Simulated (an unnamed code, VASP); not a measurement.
SiO2: VASP beside the unnamed code

POSCAR

```
SiO2
1.0
   -4.4720405200      4.4720405200      2.6117703500
    4.4720405200     -4.4720405200      2.6117703500
    4.4720405200      4.4720405200     -2.6117703500
Si O
4 8
Direct
    0.1768885800      0.1768885800      0.3537771600
    0.8231114200      0.1768885800      0.0000000000
    0.1768885800      0.8231114200      0.0000000000
    0.8231114200      0.8231114200      0.6462228400
    0.5000000000      0.5000000000      0.5000000000
    0.0000000000      0.5000000000      0.0000000000
    0.5000000000      0.0000000000      0.0000000000
    0.0000000000      0.0000000000      0.5000000000
    0.0000000000      0.2085486600      0.2085486600
    0.7914513400      0.0000000000      0.7914513400
    0.2085486600      0.0000000000      0.2085486600
    0.0000000000      0.7914513400      0.7914513400
```

Contents of INCAR.step1:

```
  ALGO = Normal
  EDIFF = 1E-4
  ENCUT = 520
  GGA = PE
  ISMEAR = -1
  LASPH = True
  LCHARG = False
  LREAL = False
  LWAVE = True
  NBANDS = 44
  NELM = 100
  PREC = Accurate
  SIGMA = 0.02
```

File INCAR.step2:

```
  ALGO = Normal
  EDIFF = 1E-8
  ENCUT = 520
  ISIF = 2
  ISMEAR = -1
  ISTART = 1
  LASPH = True
  LCHARG = False
  LEFG = True
  LMIXTAU = True
  LREAL = False
  LWAVE = False
  METAGGA = R2SCAN
  NBANDS = 44
  NELM = 100
  PREC = Accurate
  SIGMA = 0.02
```

The input KPOINTS:

```
k-points
0
Gamma
  5 5 5
```

Input for the unnamed code:

```yaml
crystal:
  lattice:
    - [-4.47204052, 4.47204052, 2.61177035]
    - [4.47204052, -4.47204052, 2.61177035]
    - [4.47204052, 4.47204052, -2.61177035]
  atoms:
    - { symbol: Si, position: [0.17688858, 0.17688858, 0.35377716] }
    - { symbol: Si, position: [0.82311142, 0.17688858, 0.0] }
    - { symbol: Si, position: [0.17688858, 0.82311142, 0.0] }
    - { symbol: Si, position: [0.82311142, 0.82311142, 0.64622284] }
    - { symbol: O, position: [0.5, 0.5, 0.5] }
    - { symbol: O, position: [0.0, 0.5, 0.0] }
    - { symbol: O, position: [0.5, 0.0, 0.0] }
    - { symbol: O, position: [0.0, 0.0, 0.5] }
    - { symbol: O, position: [0.0, 0.20854866, 0.20854866] }
    - { symbol: O, position: [0.79145134, 0.0, 0.79145134] }
    - { symbol: O, position: [0.20854866, 0.0, 0.20854866] }
    - { symbol: O, position: [0.0, 0.79145134, 0.79145134] }
kpoints:
  mp_grid: { grid: [5, 5, 5] }
scf:
  occupations: { method: fermi_dirac, width: 0.02 }
hamiltonian:
  xc: r2scan
  pseudopotentials: { kind: paw }
output:
  forces: true
  stress: true
  populations: true
  efg: { quadrupole_moments_barn: { O: -0.02558 }, contact_densities: true }
```

Alike in both runs: task electric field gradients; functional r2SCAN; k mesh 5 × 5 × 5; occupations fermi-dirac, width 0.02 eV; no spin polarisation.

```csv
,VASP,unnamed code
version,VASP 6.6.1,unnamed code
potentials or method,"VASP PAW PBE potentials, release 64 (Si, O)","plane-wave PAW, scalar-relativistic"
plane-wave cutoff (eV),520,500
valence electrons in the cell,64,64
```

```tsv
	VASP	unnamed code	unnamed code less VASP
gap on the k mesh at the Fermi level (eV)	6.07	6.08	+0.008
pressure (GPa)	0.2	0.1	-0.10
traceless stress, the component that is largest in VASP (GPa)	0.15	0.17	+0.021
rms of the force components (eV/Å)	0.003	0.010	+0.0070
size of Vzz on the site where it differs most (V/Å²)	95.8	101.9	+6.15
```

VASP's potentials were made for PBE, not for r2SCAN. Atom by atom the forces differ by 0.011 eV/Å (rms over components). With one functional, cell and mesh, what is left measures potentials, basis and numerics.

Run times:

|  | VASP | unnamed code |
| --- | --- | --- |
| wall time | not given | 30 s |
| run on | 1 core | 1 thread |
| processor | Intel Xeon Platinum 8259CL (Skylake/Cascade Lake) | Arm Neoverse V1 |
| launch command | `mpirun -np 1 vasp_std > vasp.out` | `dft run input.yaml --threads 1 --pin off --max-ram 2560MiB --backend cpu --events-out ev --progress --plain --runs-dir out` |

Each time is that of a single run on a shared host, so it is rough. A time includes anything else that the run computed. The unnamed code was a development build. These times show the scale of the cost.
